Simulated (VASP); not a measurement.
Input of a VASP 6.6.1 run:

INCAR

```
SYSTEM = ZrSe2
PREC     = Accurate       ! precision mode
ENCUT    = 400            ! plane-wave cutoff, eV
EDIFF    = 1E-6           ! SCF threshold, eV
ISMEAR   = -1             ! smearing method
SIGMA    = 0.02           ! smearing width, eV
LREAL    = .False.        ! projectors in reciprocal space
LASPH    = .True.         ! aspherical terms in the spheres
NELM     = 120            ! most SCF steps
ALGO     = Normal         ! electronic algorithm
ISIF     = 2              ! what is computed and relaxed
LWAVE    = .False.        ! write WAVECAR
LCHARG   = .False.        ! write CHGCAR
GGA      = PS             ! functional
NBANDS   = 19             ! bands
GGA_COMPAT= .False.      
NELMDL   = -8
```

Contents of KPOINTS:

```
regular mesh
0
Gamma
  10 10 1
  0 0 0
```

Contents of POSCAR:

```
ZrSe2
1.0
    3.7980000000      0.0000000000      0.0000000000
   -1.8990000000      3.2891644836      0.0000000000
    0.0000000000      0.0000000000     18.0960000000
Zr Se
1 2
Direct
    0.0000000000      0.0000000000      0.5000000000
    0.6666666700      0.3333333300      0.4144562300
    0.3333333300      0.6666666700      0.5855437700
```

Potentials or basis: VASP PAW PBE potentials, release 64 (Zr_sv, Se).

The run is started by

```bash
$ cat potpaw_PBE.64/Zr_sv/POTCAR potpaw_PBE.64/Se/POTCAR > POTCAR
$ mpirun -np 1 vasp_std > vasp.out
```

(1) Estimate the band gap on the k mesh.

(2) What does it give for the largest force?

## Answers

(1) 0.54 eV (least direct gap 1.10 eV).

(2) 0.057 eV/Å.

Caveat: there is no dipole correction, which matters where the two faces differ; semilocal functionals underestimate gaps, and a narrow one can read as zero; the PAW data sets were made with another functional, which shifts forces and pressure a little.

The PBEsol single point behind this (3 atoms in its input) took 87 s (wall time) on one MPI rank of Intel Xeon (Emerald Rapids). The host was shared with other jobs.
